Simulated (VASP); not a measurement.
# CsPbCl3 (Pm-3m) in VASP: notebook

Runs on CsPbCl3. Level: PBE. Tasks: single point.

Program: VASP 6.6.1. These are calculated values, not measurements. Logs are shortened: lines on timing, memory, paths and dates and some standing lists are left out, and cuts for length are marked.

## 1. The cell of the first run

Symmetry: Pm-3m, No. 221, cubic system. Conventional cell: a = 5.277 Å, b = 5.277 Å, c = 5.277 Å, α = 90.00°, β = 90.00°, γ = 90.00°. Within 4.9 Å of Cs (site symmetry m-3m) lie 12 Cl at 3.73 Å and 8 Pb at 4.57 Å. Pb (site symmetry m-3m) has 6 Cl at 2.64 Å within 3.5 Å. Cl (site symmetry 4/mmm) has 2 Pb at 2.64 Å within 3.5 Å.

## 2. Single point, PBE

INCAR

```
PREC = Accurate
ENCUT = 520
EDIFF = 1E-6
ISMEAR = 0
SIGMA = 0.01
LREAL = False
LASPH = True
NELM = 60
ALGO = Normal
ISIF = 2
LWAVE = False
LCHARG = True
GGA = PE
LELF = True
LVHAR = True
NBANDS = 30
```

KPOINTS

```
Automatic mesh
0
Gamma
  4 4 4
```

POSCAR

```
CsPbCl3
1.0
    5.2768108083      0.0000000000      0.0000000000
    0.0000000000      5.2768108083      0.0000000000
    0.0000000000      0.0000000000      5.2768108083
Cs Pb Cl
1 1 3
Direct
    0.0000000000      0.0000000000      0.0000000000
    0.5000000000      0.5000000000      0.5000000000
    0.5000000000      0.5000000000      0.0000000000
    0.0000000000      0.5000000000      0.5000000000
    0.5000000000      0.0000000000      0.5000000000
```

Potentials or basis: VASP PAW PBE potentials, release 64 (Cs_sv, Pb_d, Cl).

Run with:

```bash
$ cat potpaw_PBE.64/Cs_sv/POTCAR potpaw_PBE.64/Pb_d/POTCAR potpaw_PBE.64/Cl/POTCAR > POTCAR
$ mpirun -np 1 vasp_std > vasp.out
```

OUTCAR:

```text
PREC = Accurate
   ENCUT = 520
   EDIFF = 1E-6
   ISMEAR = 0
   LREAL = False
   LASPH = True
   NELM = 60
   ISIF = 2
   GGA = PE

 ion  position               nearest neighbor table
   1  0.000  0.000  0.000-
   2  0.500  0.500  0.500-   3 2.64   4 2.64   5 2.64   3 2.64   5 2.64   4 2.64
   3  0.500  0.500  0.000-   2 2.64   2 2.64
   4  0.000  0.500  0.500-   2 2.64   2 2.64
   5  0.500  0.000  0.500-   2 2.64   2 2.64

  LATTYP: Found a simple cubic cell.
 ALAT       =     5.2768108083

  Lattice vectors:

 A1 = (   5.2768108083,   0.0000000000,   0.0000000000)
 A2 = (   0.0000000000,   5.2768108083,   0.0000000000)
 A3 = (   0.0000000000,   0.0000000000,   5.2768108083)

Analysis of symmetry for initial positions (statically):
=====================================================================
 Subroutine PRICEL returns:
 Original cell was already a primitive cell.

 Routine SETGRP: Setting up the symmetry group for a
 simple cubic supercell.

 Subroutine GETGRP returns: Found 48 space group operations
 (whereof 48 operations were pure point group operations)
 out of a pool of 48 trial point group operations.

The static configuration has the point symmetry O_h .

Analysis of symmetry for dynamics (positions and initial velocities):
=====================================================================
 Subroutine PRICEL returns:
 Original cell was already a primitive cell.

 Routine SETGRP: Setting up the symmetry group for a
 simple cubic supercell.

 Subroutine GETGRP returns: Found 48 space group operations
 (whereof 48 operations were pure point group operations)
 out of a pool of 48 trial point group operations.

The dynamic configuration has the point symmetry O_h .

 Subroutine INISYM returns: Found 48 space group operations
 (whereof 48 operations are pure point group operations),
 and found     1 'primitive' translations

----------------------------------------------------------------------------------------

                                     Primitive cell

  volume of cell :     146.9314

  direct lattice vectors                    reciprocal lattice vectors
     5.276810808  0.000000000  0.000000000     0.189508405  0.000000000  0.000000000
     0.000000000  5.276810808  0.000000000     0.000000000  0.189508405  0.000000000
[... 74 lines left out ...]
   ENCUT  =  520.0 eV  38.22 Ry    6.18 a.u.   9.81  9.81  9.81*2*pi/ulx,y,z
   NELM   =     60;   NELMIN=  2; NELMDL= -5     # of ELM steps
   EDIFF  = 0.1E-05   stopping-criterion for ELM
   LREAL  =      F    real-space projection
   EDIFFG = 0.1E-04   stopping-criterion for IOM
   NSW    =      0    number of steps for IOM
   IBRION =     -1    ionic relax: 0-MD 1-quasi-New 2-CG
   NFREE  =      0    steps in history (QN), initial steepest desc. (CG)
   ISIF   =      2    stress and relaxation
   ISYM   =      2    0-nonsym 1-usesym 2-fastsym
   POTIM  = 0.5000    time-step for ionic-motion
   TEBEG  =    0.0;   TEEND  =   0.0 temperature during run
   PSTRESS=    0.0 pullay stress
   NELECT =      44.0000    total number of electrons
   NUPDOWN=      -1.0000    fix difference up-down
   EMIN   =  10.00;   EMAX   =-10.00  energy-range for DOS
   EFERMI =   0.00;   METHOD = LEGACY
   ISMEAR =     0;   SIGMA  =   0.01  broadening in eV -4-tet -1-fermi 0-gaus
   EFERMI_NEDOS =   21; number of points for ismear=-14 and -15
   IALGO  =     38    algorithm
   IMIX   =      4    mixing-type and parameters
     AMIX     =   0.40;   BMIX     =  1.00
     AMIX_MAG =   1.60;   BMIX_MAG =  1.00
  volume/ion in A,a.u.               =      29.39       198.31
  Fermi-wavevector in a.u.,A,eV,Ry     =   1.095269  2.069759 16.321747  1.199615
  Thomas-Fermi vector in A             =   2.231590
   LORBIT       =      0    0 simple, 1 ext, 2 COOP (PROOUT), +10 PAW based schemes
   GGA     = PE    functional components
   LHFCALC =     F    Hartree Fock is set to
   AEXX    =    0.0000 exact exchange contribution
   IVDW    =     0    specifies the selected vdW correction
   LEPSILON=     F    determine dielectric tensor
   LRPA    =     F    only Hartree local field effects (RPA)
 non-spin polarized calculation
 Gauss-broadening in eV      SIGMA  =   0.01
  energy-cutoff  :      520.00
  volume of cell :      146.93
 maximum number of plane-waves:      3980
 NGX is ok and might be reduce to    40

 number of electron      43.9999981 magnetization

 Free energy of the ion-electron system (eV)
  ---------------------------------------------------
  ext. energy  EPLUGINS =         0.00000000
  ---------------------------------------------------
  free energy    TOTEN  =       -16.51153746 eV

  energy without entropy =      -16.51153746  energy(sigma->0) =      -16.51153746

 E-fermi :   4.5989     XC(G=0):  -8.6302

 val. band max:        4.4970608818   @ k =   0.5000   0.5000   0.5000
 cond. band min:       5.4022639631   @ k =   0.5000   0.5000   0.5000
 fundamental gap:      0.9052030812
 Fermi energy:         4.5989073022

 k-point     1 :       0.0000    0.0000    0.0000
  band No.  band energies     occupation
      1     -18.1075      2.00000
      2     -13.6994      2.00000
      3     -13.6994      2.00000
      4     -13.0436      2.00000
      5     -13.0436      2.00000
      6     -13.0436      2.00000
[... 319 lines left out ...]
     29       8.8300      0.00000
     30      10.1752      0.00000

------------------------ aborting loop because EDIFF is reached ----------------------------------------

  FORCE on cell =-STRESS in cart. coord.  units (eV):
  Direction    XX          YY          ZZ          XY          YZ          ZX
  --------------------------------------------------------------------------------------
  -------------------------------------------------------------------------------------
  Total        9.0988365      9.0988365      9.0988365      0.0000000     -0.0000000      0.0000000
  in kB       99.2160368     99.2160368     99.2160368      0.0000000     -0.0000000      0.0000000
  external PRESSURE =      99.2160368 kB  Pullay stress =       0.0000000 kB

 VOLUME and BASIS-vectors are now :
 -----------------------------------------------------------------------------
  energy-cutoff  :      520.00
  volume of cell :      146.93
      direct lattice vectors                 reciprocal lattice vectors
     5.276810808  0.000000000  0.000000000     0.189508405  0.000000000  0.000000000
     0.000000000  5.276810808  0.000000000     0.000000000  0.189508405  0.000000000
     0.000000000  0.000000000  5.276810808     0.000000000  0.000000000  0.189508405

 POSITION                                       TOTAL-FORCE (eV/Angst)
 -----------------------------------------------------------------------------------
      0.00000      0.00000      0.00000         0.000000      0.000000      0.000000
      2.63841      2.63841      2.63841         0.000000      0.000000      0.000000
      2.63841      2.63841      0.00000         0.000000      0.000000      0.000000
      0.00000      2.63841      2.63841         0.000000      0.000000      0.000000
      2.63841      0.00000      2.63841         0.000000      0.000000      0.000000
 -----------------------------------------------------------------------------------
    total drift:                                0.000000      0.000000     -0.000000

  FREE ENERGIE OF THE ION-ELECTRON SYSTEM (eV)
  ---------------------------------------------------
  free  energy   TOTEN  =       -16.5115374600 eV

  energy  without entropy=      -16.5115374600  energy(sigma->0) =      -16.51153746
```

stdout:

```text
POSCAR found type information on POSCAR CsPbCl
 POSCAR found :  3 types and       5 ions
 scaLAPACK will be used
 LDA part: xc-table for (Slater+PW92), standard interpolation
 POSCAR, INCAR and KPOINTS ok, starting setup
 FFT: planning ... GRIDC
 FFT: planning ... GRID_SOFT
 FFT: planning ... GRID
 WAVECAR not read
 entering main loop
```

Wall time 42 s (1 thread of Intel Xeon Platinum 8488C (Sapphire Rapids), shared host); peak memory 0.26 GiB.

What came out:

- Free energy: -16.5115 eV
- Pressure: 9.9 GPa
- Band gap on the k mesh: 0.91 eV

Levels at points of the mesh, in eV from the valence-band top:
```csv
k point,band 20,band 21,band 22,band 23,band 24,band 25
"(0.00, 0.00, 0.00)",-4.14,-4.14,-4.14,2.22,2.67,2.67
"(0.50, 0.00, 0.00)",-4.36,-4.36,-2.46,2.50,3.58,3.89
"(0.50, 0.50, 0.00)",-4.18,-3.78,-1.20,1.74,1.74,4.20
"(0.50, 0.50, 0.50)",-3.76,-3.76,0.00,0.91,0.91,0.91
```

Caveat: the cell stands under pressure; spin-orbit coupling is left out, which moves the levels of the heavy elements. As with any semilocal functional, this PBE gap is likely too small.

## 3. Single point, PBE

This run uses another cell than the first one, of 32.29 Å³/atom.

INCAR

```
SYSTEM = CsPbCl3
PREC = Accurate
ENCUT = 520
EDIFF = 1E-6
ISMEAR = 0
SIGMA = 0.01
LREAL = .False.
LASPH = .True.
NELM = 100
ALGO = Normal
ISIF = 2
LWAVE = .False.
LCHARG = .False.
GGA = PE
NBANDS = 30
```

KPOINTS

```
Automatic mesh
0
Gamma
  4 4 4
  0 0 0
```

POSCAR, as its differences from that of step 2:

```diff
@@ -2,5 +2,5 @@
 1.0
-    5.2768108083      0.0000000000      0.0000000000
-    0.0000000000      5.2768108083      0.0000000000
-    0.0000000000      0.0000000000      5.2768108083
+    5.4450953173      0.0000000000      0.0000000000
+    0.0000000000      5.4450953173      0.0000000000
+    0.0000000000      0.0000000000      5.4450953173
 Cs Pb Cl
```

Potentials or basis: VASP PAW PBE potentials, release 64 (Cs_sv, Pb_d, Cl).

Run with:

```bash
$ cat potpaw_PBE.64/Cs_sv/POTCAR potpaw_PBE.64/Pb_d/POTCAR potpaw_PBE.64/Cl/POTCAR > POTCAR
$ mpirun -np 1 vasp_std > vasp.out
```

Run time: 40 s. Hardware: 1 thread of Intel Xeon Platinum 8488C (Sapphire Rapids), shared host; peak memory 0.26 GiB.

It converged, with:

* Free energy: -17.1744 eV
* Pressure: 5.0 GPa
* Band gap on the k mesh: 1.50 eV

Levels at points of the mesh, in eV from the valence-band top:
| k point | band 18 | band 19 | band 20 | band 21 | band 22 | band 23 | band 24 | band 25 | band 26 | band 27 |
| --- | --- | --- | --- | --- | --- | --- | --- | --- | --- | --- |
| (0.00, 0.00, 0.00) | -3.41 | -3.41 | -3.26 | -3.26 | -3.26 | 2.85 | 3.57 | 3.57 | 4.54 | 4.54 |
| (0.50, 0.00, 0.00) | -3.51 | -3.51 | -3.41 | -3.41 | -2.04 | 2.82 | 4.20 | 4.62 | 5.12 | 5.12 |
| (0.50, 0.50, 0.00) | -3.63 | -3.63 | -3.41 | -2.92 | -0.99 | 2.20 | 2.20 | 4.69 | 4.86 | 5.31 |
| (0.50, 0.50, 0.50) | -3.40 | -2.91 | -2.91 | -2.91 | 0.00 | 1.50 | 1.50 | 1.50 | 4.60 | 5.03 |

Caveat: the cell stands under pressure; spin-orbit coupling is left out, which moves the levels of the heavy elements. PBE gaps usually lie below the measured ones, often by a third to a half.

## 4. Single point, PBE

This run uses another cell than the first one, of 35.09 Å³/atom.

INCAR

```
ALGO = Normal
EDIFF = 1E-6
ENCUT = 520
GGA = PE
ISIF = 2
ISMEAR = 0
LASPH = T
LCHARG = T
LELF = T
LREAL = F
LVHAR = T
LWAVE = F
NBANDS = 30
NELM = 60
PREC = Accurate
SIGMA = 0.01
```

KPOINTS

```
k-points
0
Gamma
  4 4 4
```

POSCAR, as its differences from that of step 3:

```diff
@@ -2,5 +2,5 @@
 1.0
-    5.4450953173      0.0000000000      0.0000000000
-    0.0000000000      5.4450953173      0.0000000000
-    0.0000000000      0.0000000000      5.4450953173
+    5.5981803610      0.0000000000      0.0000000000
+    0.0000000000      5.5981803610      0.0000000000
+    0.0000000000      0.0000000000      5.5981803610
 Cs Pb Cl
```

Run with:

```bash
$ cat potpaw_PBE.64/Cs_sv/POTCAR potpaw_PBE.64/Pb_d/POTCAR potpaw_PBE.64/Cl/POTCAR > POTCAR
$ mpirun -np 1 vasp_std > vasp.out
```

It took 46 s on 1 thread of Intel Xeon Platinum 8488C (Sapphire Rapids), shared host; peak memory 0.27 GiB.

The run converged. Its results:

| Property | Result |
| --- | --- |
| Free energy | -17.4708 eV |
| Pressure | 1.9 GPa |
| Band gap on the k mesh | 1.92 eV |

Levels at points of the mesh, in eV from the valence-band top:
```
           k point  band 18  band 19  band 20  band 21  band 22  band 23  band 24  band 25  band 26  band 27
(0.00, 0.00, 0.00)    -2.68    -2.68    -2.57    -2.57    -2.57     3.32     4.25     4.25     5.17     5.17
(0.50, 0.00, 0.00)    -2.78    -2.78    -2.68    -2.68    -1.71     3.02     4.66     5.16     5.33     5.33
(0.50, 0.50, 0.00)    -2.87    -2.87    -2.79    -2.26    -0.82     2.51     2.51     4.93     5.36     5.72
(0.50, 0.50, 0.50)    -2.78    -2.25    -2.25    -2.25     0.00     1.92     1.92     1.92     5.09     5.54
```

Caveat: spin-orbit coupling is left out, which moves the levels of the heavy elements.

## 5. Single point, PBE

This run uses another cell than the first one, of 37.83 Å³/atom.

INCAR

```
SYSTEM = CsPbCl3
PREC     = Accurate       ! precision mode
ENCUT    = 520            ! plane-wave cutoff, eV
EDIFF    = 1E-6           ! SCF threshold, eV
ISMEAR   = 0              ! smearing method
SIGMA    = 0.01           ! smearing width, eV
LREAL    = .False.        ! projectors in reciprocal space
LASPH    = .True.         ! aspherical terms in the spheres
NELM     = 60             ! most SCF steps
ALGO     = Normal         ! electronic algorithm
ISIF     = 2              ! what is computed and relaxed
LWAVE    = .False.        ! write WAVECAR
LCHARG   = .False.        ! write CHGCAR
GGA      = PE             ! functional
NBANDS   = 30             ! bands
```

KPOINTS

```
Automatic mesh
0
Gamma
  4 4 4
  0 0 0
```

POSCAR, as its differences from that of step 4:

```diff
@@ -2,5 +2,5 @@
 1.0
-    5.5981803610      0.0000000000      0.0000000000
-    0.0000000000      5.5981803610      0.0000000000
-    0.0000000000      0.0000000000      5.5981803610
+    5.7402598397      0.0000000000      0.0000000000
+    0.0000000000      5.7402598397      0.0000000000
+    0.0000000000      0.0000000000      5.7402598397
 Cs Pb Cl
```

Run with:

```bash
$ cat potpaw_PBE.64/Cs_sv/POTCAR potpaw_PBE.64/Pb_d/POTCAR potpaw_PBE.64/Cl/POTCAR > POTCAR
$ mpirun -np 1 vasp_std > vasp.out
```

It took 56 s on 1 thread of Intel Xeon Platinum 8488C (Sapphire Rapids), shared host; peak memory 0.33 GiB.

It converged, with:

| Item | Value |
| --- | --- |
| Free energy | -17.5496 eV |
| Pressure | 0.0 GPa |
| Band gap on the k mesh | 2.22 eV |

Levels at points of the mesh, in eV from the valence-band top:
```csv
k point,band 20,band 21,band 22,band 23,band 24,band 25
"(0.00, 0.00, 0.00)",-2.02,-2.02,-2.02,3.68,4.77,4.77
"(0.50, 0.00, 0.00)",-2.10,-2.10,-1.42,3.15,5.00,5.40
"(0.50, 0.50, 0.00)",-2.26,-1.73,-0.69,2.73,2.73,5.04
"(0.50, 0.50, 0.50)",-1.73,-1.73,0.00,2.22,2.22,2.22
```

Caveat: spin-orbit coupling is left out, which moves the levels of the heavy elements. A k mesh can miss the band edges.

(Continued in part 2 of 2.)
